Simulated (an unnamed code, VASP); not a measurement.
TiO2 in VASP and in the unnamed code

Contents of INCAR:

```
PREC     = Accurate       # precision mode
ENCUT    = 520            # plane-wave cutoff, eV
EDIFF    = 1E-6           # SCF threshold, eV
ISMEAR   = 0              # smearing method
SIGMA    = 0.02           # smearing width, eV
LREAL    = False          # projectors in reciprocal space
LASPH    = True           # aspherical terms in the spheres
NELM     = 120            # most SCF steps
ALGO     = Normal         # electronic algorithm
ISIF     = 2              # what is computed and relaxed
LWAVE    = False          # write WAVECAR
LCHARG   = False          # write CHGCAR
LDIPOL   = True         
IDIPOL   = 3            
DIPOL    = 0.5 0.5 0.500
GGA      = PE             # functional
IVDW     = 12             # dispersion correction
NBANDS   = 19             # bands
GGA_COMPAT= False        
NELMDL   = -8
```

File KPOINTS:

```
Automatic mesh
0
Gamma
  9 9 1
```

File POSCAR:

```
TiO2
1.0
    2.9770000000      0.0000000000      0.0000000000
   -1.4885000000      2.5781576271      0.0000000000
    0.0000000000      0.0000000000     32.0000000000
Ti O
1 2
Direct
    0.0000000000      0.0000000000      0.5000000000
    0.3333333333      0.6666666667      0.5283125000
    0.6666666667      0.3333333333      0.4716875000
```

Input for the unnamed code:

```yaml
crystal:
  lattice:
    - [2.977, 0.0, 0.0]
    - [-1.4885, 2.5781576271, 0.0]
    - [0.0, 0.0, 32.0]
  atoms:
    - { symbol: Ti, position: [0.0, 0.0, 0.5] }
    - { symbol: O, position: [0.3333333333, 0.6666666667, 0.5283125] }
    - { symbol: O, position: [0.6666666667, 0.3333333333, 0.4716875] }
  periodic: [true, true, false]
basis:
  ecutwfc: 420
kpoints:
  mp_grid: { grid: [9, 9, 1] }
hamiltonian:
  xc: pbe
  pseudopotentials: { kind: paw, paw: { folder: soft_1 } }
  dispersion: d3bj
scf:
  occupations: { method: gaussian, width: 0.02 }
output:
  forces: true
  stress: true
  eigenvalues: true
```

Alike in both runs: task single point; functional PBE; dispersion D3(BJ); k mesh 9 × 9 × 1; occupations gaussian, width 0.02 eV; no spin polarisation.

|  | VASP | unnamed code |
| --- | --- | --- |
| version | VASP 6.6.1 | unnamed code |
| potentials or method | VASP PAW PBE potentials, release 64 (Ti_sv, O), cutoff 520 eV | scalar-relativistic, plane waves, PAW |
| valence electrons in the cell | 24 | 24 |

```tsv
	VASP	unnamed code	unnamed code less VASP
gap on the k mesh at the Fermi level (eV)	2.79	2.81	+0.026
least direct gap on the mesh (eV)	2.99	3.01	+0.018
rms of the force components (eV/Å)	0.647	0.619	-0.0283
```

Atom by atom the forces differ by 0.028 eV/Å (rms over components).

Cost of the runs:

|  | VASP | unnamed code |
| --- | --- | --- |
| wall time | not given | 2.6 s |
| run on | 1 core | 1 thread |
| processor | Intel Xeon 6975P-C (Granite Rapids) | Intel Xeon 6975P-C (Granite Rapids) |
| launch command | `mpirun -np 1 vasp_std > vasp.out` | `dft run input.yaml --threads 1 --pin off --max-ram 3072MiB --backend cpu --events-out ev --progress --plain --runs-dir out` |

Each run was timed once on a shared host, so it is rough. A run may also have computed things that aren't shown. The unnamed code was a development build.
